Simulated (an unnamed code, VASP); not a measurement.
Ga2O3 in VASP and in the unnamed code

```
Ga O
1.0
     2.52866    1.45992    4.54169
    -2.52866    1.45992    4.54169
     0.00000   -2.91984    4.54169
Ga O
4 6
Direct
  0.35577 0.35577 0.35577
  0.14423 0.14423 0.14423
  0.64423 0.64423 0.64423
  0.85577 0.85577 0.85577
  0.55316 0.94684 0.25000
  0.25000 0.55316 0.94684
  0.94684 0.25000 0.55316
  0.44684 0.05316 0.75000
  0.75000 0.44684 0.05316
  0.05316 0.75000 0.44684
```

Alike in both runs: functional PBE; k mesh 6 × 6 × 6; occupations gaussian, width 0.1 eV; no spin polarisation.

The unnamed code relaxed the structure, and its values are those at the end. VASP's run is a single point on that final structure, the one shown.

|  | VASP | unnamed code |
| --- | --- | --- |
| version | VASP 6.6.1 | unnamed code |
| potentials or method | VASP PAW PBE potentials, release 64 (Ga_d, O) | scalar-relativistic, plane waves, PAW |
| plane-wave cutoff (eV) | 600 | 420 |
| valence electrons in the cell | 88 | 88 |

The unnamed code gave:

```
gap on the k mesh at the Fermi level (eV) : 2.40
least direct gap on the mesh (eV)         : 2.63
pressure (GPa)                            : 0.0
rms of the force components (eV/Å)        : 0.003
```

Task: Which values does VASP return?

Result: gap on the k mesh at the Fermi level (eV): 2.39; least direct gap on the mesh (eV): 2.63; pressure (GPa): 0.7; rms of the force components (eV/Å): 0.008.

With one functional, cell and mesh, what is left measures potentials, basis and numerics.

Cost of the runs:

- unnamed code: 39 s of wall time on 1 thread of an Intel Xeon 6975P-C (Granite Rapids), started by `dft run input.yaml --threads 1 --pin off --max-ram 2560MiB --backend cpu --events-out ev --progress --plain --runs-dir out`.

Each time is that of a single run on a host shared with other jobs, which can slow it. The unnamed code's time covers its whole relaxation, of 7 steps. The unnamed code was a development build.
